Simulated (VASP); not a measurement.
Wanted: the native input for a VASP 6.6.1 run.

```yaml
Task: relaxation of cell and atoms
Functional: PBE
Potentials_or_basis: VASP PAW PBE potentials, release 64 (Pt, Cl)
Cutoff: 500 eV
k_mesh: 6 × 6 × 6
Occupations: gaussian, width 0.1 eV
Spin: no spin polarisation
Dipole_correction: no
Further_INCAR_settings: ALGO = Normal; EDIFF = 1e-07; IBRION = 2; EDIFFG = -0.04; NSW = 90; ISIF = 3
```

The structure of Pt2Cl lies in POSCAR:

```
Pt2Cl
1.0
    1.4188179133      0.8191549042      7.2174860430
   -1.4188179133      0.8191549042      7.2174860430
    0.0000000000     -1.6383098084      7.2174860430
Pt Cl
2 1
Direct
    0.2297978106      0.2297978106      0.2297978106
    0.0035264843      0.0035264843      0.0035264843
    0.1109335500      0.1109335500      0.1109335500
```

The input as run:

INCAR

```
ALGO     = Normal         # electronic algorithm
EDIFF    = 1E-7           # SCF threshold, eV
EDIFFG   = -0.04          # ionic threshold
ENCUT    = 500            # plane-wave cutoff, eV
GGA      = PE             # functional
GGA_COMPAT= F            
IBRION   = 2              # ionic algorithm
ISIF     = 3              # what is computed and relaxed
ISMEAR   = 0              # smearing method
LASPH    = T              # aspherical terms in the spheres
LCHARG   = F              # write CHGCAR
LREAL    = F              # projectors in reciprocal space
LWAVE    = F              # write WAVECAR
NELM     = 120            # most SCF steps
NELMIN   = 4            
NSW      = 90             # ionic steps
PREC     = Accurate       # precision mode
SIGMA    = 0.1            # smearing width, eV
```

KPOINTS

```
k-points
0
Gamma
  6 6 6
```

Potentials or basis: VASP PAW PBE potentials, release 64 (Pt, Cl).

Command:

```sh
$ cat potpaw_PBE.64/Pt/POTCAR potpaw_PBE.64/Cl/POTCAR > POTCAR
$ mpirun -np 1 vasp_std > vasp.out
```

It gave:

| Quantity | Value |
| --- | --- |
| Relaxed volume | 16.54 Å³/atom |
| Relaxed cell | a = 7.322 Å, b = 7.322 Å, c = 7.322 Å, α = 22.31°, β = 22.31°, γ = 22.31° |
| Space group after relaxing (to 0.1 Å) | R-3m (No. 166) |
| Energy gained by relaxing | 13.5 meV/atom |
| Ionic steps | 9 |
| Pressure after relaxing | -0.1 GPa |
| Largest force after relaxing | 0.024 eV/Å |
| Band gap on the k mesh | zero (an odd number of electrons rules out a gap without spin polarisation) |

Caveat: the k points lie up to 0.43 Å⁻¹ apart in the final cell, too coarse for converged energies and pressures of a metal; spin-orbit coupling is left out, which moves the levels of the heavy elements.

Wall time 13 min on 1 thread of Intel Xeon 8481C, on a shared host, peak memory 0.44 GiB.
